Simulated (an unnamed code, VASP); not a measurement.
# Two plane-wave programs on As

```xyz
2
Lattice="1.7951 1.0364 5.0543 -1.7951 1.0364 5.0543 0.0000 -2.0728 5.0543" Properties=species:S:1:pos:R:3 pbc="T T T"
As    0.0000    0.0000   11.9534
As    0.0000    0.0000    3.2094
```

Alike in both runs: task single point; functional r2SCAN; k mesh 10 × 10 × 10; no spin polarisation.

|  | VASP | unnamed code |
| --- | --- | --- |
| version | VASP 6.6.1 | unnamed code |
| potentials or method | VASP PAW PBE potentials, release 64 (As) | plane waves (500 eV) with PAW, scalar-relativistic |
| plane-wave cutoff (eV) | 520 | 500 |
| occupations | methfessel-paxton of order 1, width 0.3 eV | cold, width 0.3 eV |
| valence electrons in the cell | 10 | 30 |

```tsv
	VASP	unnamed code	unnamed code less VASP
gap on the k mesh at the Fermi level (eV)	0.60	0.63	+0.023
pressure (GPa)	0.1	0.0	-0.13
traceless stress, the component that is largest in VASP (GPa)	0.15	0.04	-0.106
```

VASP's potentials were made for PBE, not for r2SCAN. VASP's potentials hold 10 valence electrons a cell and the unnamed code's 30, so a difference there can come from the potentials and not from the codes.

How long it took:

- unnamed code: 14 s of wall time on 2 threads of an Arm Neoverse V1, started by `dft run input.yaml --threads 2 --pin off --max-ram 5120MiB --backend cpu --events-out ev --progress --plain --runs-dir out`.

Each time is that of a single run on a shared host, so it is rough. A run may also have computed things that aren't shown. The unnamed code was a development build. These times show the scale of the cost.
